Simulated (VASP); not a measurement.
Here is a VASP 6.6.1 calculation.

The input INCAR:

```
ALGO = Normal
EDIFF = 1E-6
ENCUT = 600
GGA = PE
GGA_COMPAT = F
ISIF = 2
ISMEAR = 0
LASPH = T
LCHARG = F
LREAL = F
LWAVE = F
NBANDS = 16
NELM = 120
PREC = Accurate
SIGMA = 0.01
```

File KPOINTS:

```
k-points
0
Gamma
  12 12 4
```

File POSCAR:

```
BN
1.0
    2.4644758610      0.0000000000      0.0000000000
   -1.2322379305      2.1342986980      0.0000000000
    0.0000000000      0.0000000000      6.5460173847
B N
2 2
Direct
    0.3333333333      0.6666666667      0.2500000000
    0.6666666667      0.3333333333      0.7500000000
    0.3333333333      0.6666666667      0.7500000000
    0.6666666667      0.3333333333      0.2500000000
```

Potentials or basis: VASP PAW PBE potentials, release 64 (B, N).

Command:

```sh
$ cat potpaw_PBE.64/B/POTCAR potpaw_PBE.64/N/POTCAR > POTCAR
$ mpirun -np 1 vasp_std > vasp.out
```

Problem. What does it give for the band gap on the k mesh?

Solution. 4.33 eV (least direct gap 4.76 eV).

Problem. Estimate the pressure.

Solution. 16.1 GPa.

Stress tensor (GPa, compression positive):
```
22.53  0.00  0.00
 0.00 22.53  0.00
 0.00  0.00  3.36
```

Caveat: the stress differs along the axes, from 3 to 23 GPa; this functional lacks dispersion, which binds layers or chains, so the pressure and a relaxed spacing across them are unreliable. A k mesh can miss the band edges.

Time and hardware: the PBE single point behind this (4 atoms in its input) needed 30 s (wall time) on one MPI rank of Intel Xeon 8481C. The host was shared with other jobs.
